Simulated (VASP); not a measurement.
# Ni2O3 (Pn-3m) in VASP: notebook

The runs below take Ni2O3 through single point, with PBE.

Program: VASP 6.6.1. These are calculated values, not measurements. Logs are shortened: lines on timing, memory, paths and dates and some standing lists are left out, and cuts for length are marked.

## (1) The cell of the first run

The structure is cubic, space group Pn-3m (No. 224). Conventional cell: a = 4.485 Å, b = 4.485 Å, c = 4.485 Å, α = 90.00°, β = 90.00°, γ = 90.00°. Ni (site symmetry -3m) has 6 O at 1.94 Å within 2.6 Å. Within 2.6 Å of O (site symmetry -42m) lie 4 Ni at 1.94 Å and 4 O at 2.24 Å.

## (2) Single point, PBE

The input, INCAR:

```
SYSTEM = Ni2O3
PREC = Accurate
ENCUT = 520
EDIFF = 1E-6
ISMEAR = -1
SIGMA = 0.06122561905347299
LREAL = .FALSE.
LASPH = .TRUE.
NELM = 80
ALGO = Normal
ISIF = 2
LWAVE = .FALSE.
LCHARG = .TRUE.
GGA = PE
LELF = .TRUE.
LVHAR = .TRUE.
NBANDS = 49
```

The input, KPOINTS:

```
Automatic mesh
0
G
  8 8 8
  0 0 0
```

The input, POSCAR:

```
Ni2O3
1.0
    4.4852749839      0.0000000000      0.0000000000
    0.0000000000      4.4852749839      0.0000000000
    0.0000000000      0.0000000000      4.4852749839
Ni O
4 6
Direct
    0.2500000000      0.2500000000      0.2500000000
    0.7500000000      0.7500000000      0.2500000000
    0.7500000000      0.2500000000      0.7500000000
    0.2500000000      0.7500000000      0.7500000000
    0.5000000000      0.0000000000      0.0000000000
    0.0000000000      0.5000000000      0.0000000000
    0.0000000000      0.0000000000      0.5000000000
    0.5000000000      0.5000000000      0.0000000000
    0.5000000000      0.0000000000      0.5000000000
    0.0000000000      0.5000000000      0.5000000000
```

Potentials or basis: VASP PAW PBE potentials, release 64 (Ni, O).

Started as:

```sh
> cat potpaw_PBE.64/Ni/POTCAR potpaw_PBE.64/O/POTCAR > POTCAR
> mpirun -np 1 vasp_std > vasp.out
```

OUTCAR:

```text
SYSTEM = Ni2O3
   PREC = Accurate
   ENCUT = 520
   EDIFF = 1E-6
   ISMEAR = -1
   LREAL = .FALSE.
   LASPH = .TRUE.
   NELM = 80
   ISIF = 2
   GGA = PE

 ion  position               nearest neighbor table
   1  0.250  0.250  0.250-   5 1.94   6 1.94   7 1.94   8 1.94   9 1.94  10 1.94
   2  0.750  0.750  0.250-   5 1.94   6 1.94   7 1.94   8 1.94   9 1.94  10 1.94
   3  0.750  0.250  0.750-   5 1.94   6 1.94   7 1.94   8 1.94   9 1.94  10 1.94
   4  0.250  0.750  0.750-   5 1.94   6 1.94   7 1.94   8 1.94   9 1.94  10 1.94
   5  0.500  0.000  0.000-   1 1.94   2 1.94   3 1.94   4 1.94
   6  0.000  0.500  0.000-   1 1.94   2 1.94   3 1.94   4 1.94
   7  0.000  0.000  0.500-   1 1.94   2 1.94   3 1.94   4 1.94
   8  0.500  0.500  0.000-   1 1.94   2 1.94   3 1.94   4 1.94
   9  0.500  0.000  0.500-   1 1.94   2 1.94   3 1.94   4 1.94
  10  0.000  0.500  0.500-   1 1.94   2 1.94   3 1.94   4 1.94

  LATTYP: Found a simple cubic cell.
 ALAT       =     4.4852749839

  Lattice vectors:

 A1 = (   4.4852749839,   0.0000000000,   0.0000000000)
 A2 = (   0.0000000000,   4.4852749839,   0.0000000000)
 A3 = (   0.0000000000,   0.0000000000,   4.4852749839)

Analysis of symmetry for initial positions (statically):
=====================================================================
 Subroutine PRICEL returns:
 Original cell was already a primitive cell.

 Routine SETGRP: Setting up the symmetry group for a
 simple cubic supercell.

 Subroutine GETGRP returns: Found 48 space group operations
 (whereof 24 operations were pure point group operations)
 out of a pool of 48 trial point group operations.

The static configuration has the point symmetry T_d .
 The point group associated with its full space group is O_h .

Analysis of symmetry for dynamics (positions and initial velocities):
=====================================================================
 Subroutine PRICEL returns:
 Original cell was already a primitive cell.

 Routine SETGRP: Setting up the symmetry group for a
 simple cubic supercell.

 Subroutine GETGRP returns: Found 48 space group operations
 (whereof 24 operations were pure point group operations)
 out of a pool of 48 trial point group operations.

The dynamic configuration has the point symmetry T_d .
 The point group associated with its full space group is O_h .

 Subroutine INISYM returns: Found 48 space group operations
 (whereof 24 operations are pure point group operations),
 and found     1 'primitive' translations

----------------------------------------------------------------------------------------

                                     Primitive cell

  volume of cell :      90.2334

  direct lattice vectors                    reciprocal lattice vectors
     4.485274984  0.000000000  0.000000000     0.222951771  0.000000000  0.000000000
     0.000000000  4.485274984  0.000000000     0.000000000  0.222951771  0.000000000
     0.000000000  0.000000000  4.485274984     0.000000000  0.000000000  0.222951771

  length of vectors
     4.485274984  4.485274984  4.485274984     0.222951771  0.222951771  0.222951771

  position of ions in fractional coordinates (direct lattice)
     0.250000000  0.250000000  0.250000000
     0.750000000  0.750000000  0.250000000
     0.750000000  0.250000000  0.750000000
     0.250000000  0.750000000  0.750000000
     0.500000000  0.000000000  0.000000000
     0.000000000  0.500000000  0.000000000
     0.000000000  0.000000000  0.500000000
     0.500000000  0.500000000  0.000000000
     0.500000000  0.000000000  0.500000000
     0.000000000  0.500000000  0.500000000

  ion indices of the primitive-cell ions
   primitive index   ion index
                 1           1
                 2           2
                 3           3
                 4           4
                 5           5
                 6           6
                 7           7
                 8           8
                 9           9
                10          10

----------------------------------------------------------------------------------------

 KPOINTS: Automatic mesh

Automatic generation of k-mesh.
 Grid dimensions read from file:
 generate k-points for:    8    8    8

 Generating k-lattice:

  Cartesian coordinates                     Fractional coordinates (reciprocal lattice)
     0.027868971  0.000000000  0.000000000     0.125000000  0.000000000  0.000000000
     0.000000000  0.027868971  0.000000000     0.000000000  0.125000000  0.000000000
     0.000000000  0.000000000  0.027868971     0.000000000  0.000000000  0.125000000

  Length of vectors
     0.027868971  0.027868971  0.027868971

  Shift w.r.t. Gamma in fractional coordinates (k-lattice)
     0.000000000  0.000000000  0.000000000

 Subroutine IBZKPT returns following result:
 ===========================================

 Found     35 irreducible k-points:

 Following reciprocal coordinates:
            Coordinates               Weight
  0.000000  0.000000  0.000000      1.000000
  0.125000  0.000000  0.000000      6.000000
  0.250000  0.000000  0.000000      6.000000
  0.375000  0.000000  0.000000      6.000000
  0.500000  0.000000  0.000000      3.000000
  0.125000  0.125000  0.000000     12.000000
[... 16 lines left out ...]
  0.375000  0.375000  0.125000     24.000000
  0.500000  0.375000  0.125000     24.000000
 [... further k-points ...]
   k-points           NKPTS =     35   k-points in BZ     NKDIM =     35   number of bands    NBANDS=     49
   number of dos      NEDOS =    301   number of ions     NIONS =     10
   total plane-waves  NPLWV =  46656
   dimension x,y,z NGX =    36 NGY =   36 NGZ =   36
   dimension x,y,z NGXF=    72 NGYF=   72 NGZF=   72
   ions per type =               4   6
   NGX,Y,Z   is equivalent  to a cutoff of  13.34, 13.34, 13.34 a.u.
   NGXF,Y,Z  is equivalent  to a cutoff of  26.69, 26.69, 26.69 a.u.
 SYSTEM =  Ni2O3
   PREC   = accura    normal or accurate (medium, high low for compatibility)
   ISTART =      0    job   : 0-new  1-cont  2-samecut
   ICHARG =      2    charge: 1-file 2-atom 10-const
   ISPIN  =      1    spin polarized calculation?
   LNONCOLLINEAR =      F non collinear calculations
   LSORBIT =      F    spin-orbit coupling
   LASPH  =      T    aspherical Exc in radial PAW
   ENCUT  =  520.0 eV  38.22 Ry    6.18 a.u.   8.34  8.34  8.34*2*pi/ulx,y,z
   NELM   =     80;   NELMIN=  2; NELMDL= -5     # of ELM steps
   EDIFF  = 0.1E-05   stopping-criterion for ELM
   LREAL  =      F    real-space projection
   EDIFFG = 0.1E-04   stopping-criterion for IOM
   NSW    =      0    number of steps for IOM
   IBRION =     -1    ionic relax: 0-MD 1-quasi-New 2-CG
   NFREE  =      0    steps in history (QN), initial steepest desc. (CG)
   ISIF   =      2    stress and relaxation
   ISYM   =      2    0-nonsym 1-usesym 2-fastsym
   POTIM  = 0.5000    time-step for ionic-motion
   TEBEG  =    0.0;   TEEND  =   0.0 temperature during run
   PSTRESS=    0.0 pullay stress
   NELECT =      76.0000    total number of electrons
   NUPDOWN=      -1.0000    fix difference up-down
   EMIN   =  10.00;   EMAX   =-10.00  energy-range for DOS
   EFERMI =   0.00;   METHOD = LEGACY
   ISMEAR =    -1;   SIGMA  =   0.06  broadening in eV -4-tet -1-fermi 0-gaus
   EFERMI_NEDOS =   21; number of points for ismear=-14 and -15
   IALGO  =     38    algorithm
   IMIX   =      4    mixing-type and parameters
     AMIX     =   0.40;   BMIX     =  1.00
     AMIX_MAG =   1.60;   BMIX_MAG =  1.00
  volume/ion in A,a.u.               =       9.02        60.89
  Fermi-wavevector in a.u.,A,eV,Ry     =   1.546050  2.921611 32.521619  2.390272
  Thomas-Fermi vector in A             =   2.651342
   LORBIT       =      0    0 simple, 1 ext, 2 COOP (PROOUT), +10 PAW based schemes
   GGA     = PE    functional components
   LHFCALC =     F    Hartree Fock is set to
   AEXX    =    0.0000 exact exchange contribution
   IVDW    =     0    specifies the selected vdW correction
   LEPSILON=     F    determine dielectric tensor
   LRPA    =     F    only Hartree local field effects (RPA)
 non-spin polarized calculation
  energy-cutoff  :      520.00
  volume of cell :       90.23
 maximum number of plane-waves:      2469
 NGX is ok and might be reduce to    36
   NGX = 17   NGY = 17   NGZ = 17

 number of electron      75.9999942 magnetization

 Free energy of the ion-electron system (eV)
  ---------------------------------------------------
  ext. energy  EPLUGINS =         0.00000000
  ---------------------------------------------------
  free energy    TOTEN  =       -56.70087335 eV

  energy without entropy =      -56.62711649  energy(sigma->0) =      -56.66399492

 E-fermi :   6.7838     XC(G=0): -12.1794

 val. band max:        6.7819201357   @ k =   0.2500   0.2500   0.2500
 cond. band min:       6.7988524197   @ k =   0.3750   0.3750   0.0000
 fundamental gap:      0.0169322840
 Fermi energy:         6.7837513822

 k-point     1 :       0.0000    0.0000    0.0000
  band No.  band energies     occupation
      1     -14.5866      2.00000
      2     -12.9368      2.00000
      3     -12.9368      2.00000
      4     -11.5341      2.00000
      5     -11.5341      2.00000
      6     -10.5387      2.00000
[... 41 lines left out ...]
     48      17.3415      0.00000
     49      17.3415      0.00000

 k-point     2 :       0.1250    0.0000    0.0000
  band No.  band energies     occupation
      1     -14.5291      2.00000
      2     -13.0006      2.00000
      3     -12.8924      2.00000
      4     -11.6002      2.00000
      5     -11.5118      2.00000
      6     -10.6093      2.00000
[... 1136 lines left out ...]
 k-point    24 :       0.5000    0.3750    0.1250
  band No.  band energies     occupation
      1     -13.4193      2.00000
      2     -13.4149      2.00000
      3     -12.5810      2.00000
      4     -12.4524      2.00000
      5     -11.5747      2.00000
      6     -11.5689      2.00000
[... 41 lines left out ...]
     48      15.8767      0.00000
     49      16.8185      0.00000

 [... further k-points ...]

------------------------ aborting loop because EDIFF is reached ----------------------------------------

  FORCE on cell =-STRESS in cart. coord.  units (eV):
  Direction    XX          YY          ZZ          XY          YZ          ZX
  --------------------------------------------------------------------------------------
  -------------------------------------------------------------------------------------
  Total        8.3694813      8.3694813      8.3694813     -0.0000000     -0.0000000      0.0000000
  in kB      148.6079029    148.6079029    148.6079029     -0.0000000     -0.0000000      0.0000000
  external PRESSURE =     148.6079029 kB  Pullay stress =       0.0000000 kB

 VOLUME and BASIS-vectors are now :
 -----------------------------------------------------------------------------
  energy-cutoff  :      520.00
  volume of cell :       90.23
      direct lattice vectors                 reciprocal lattice vectors
     4.485274984  0.000000000  0.000000000     0.222951771  0.000000000  0.000000000
     0.000000000  4.485274984  0.000000000     0.000000000  0.222951771  0.000000000
     0.000000000  0.000000000  4.485274984     0.000000000  0.000000000  0.222951771

 POSITION                                       TOTAL-FORCE (eV/Angst)
 -----------------------------------------------------------------------------------
      1.12132      1.12132      1.12132        -0.000000     -0.000000      0.000000
      3.36396      3.36396      1.12132        -0.000000     -0.000000      0.000000
      3.36396      1.12132      3.36396        -0.000000      0.000000     -0.000000
      1.12132      3.36396      3.36396        -0.000000      0.000000      0.000000
      2.24264      0.00000      0.00000         0.000000     -0.000000     -0.000000
      0.00000      2.24264      0.00000         0.000000      0.000000      0.000000
      0.00000      0.00000      2.24264         0.000000     -0.000000      0.000000
      2.24264      2.24264      0.00000         0.000000     -0.000000     -0.000000
      2.24264      0.00000      2.24264         0.000000     -0.000000     -0.000000
      0.00000      2.24264      2.24264         0.000000     -0.000000      0.000000
 -----------------------------------------------------------------------------------
    total drift:                               -0.000000      0.000000     -0.000000

  FREE ENERGIE OF THE ION-ELECTRON SYSTEM (eV)
  ---------------------------------------------------
  free  energy   TOTEN  =       -56.7008733473 eV

  energy  without entropy=      -56.6271164929  energy(sigma->0) =      -56.66399492
```

Wall time 2.9 min (1 thread of Intel Xeon Platinum 8488C (Sapphire Rapids), shared host); peak memory 0.27 GiB.

What came out:

| Property | Result |
| --- | --- |
| Free energy | -56.7009 eV |
| Pressure | 14.9 GPa |
| Band gap on the k mesh | zero (band 38 reaches 6.89 eV, above the bottom of band 39 at 6.10 eV) |

Caveat: the run has no spin polarisation; semilocal functionals often make such compounds metallic where correlation or magnetic order opens a gap, which also shifts bond lengths.

(Continued in part 2 of 3.)
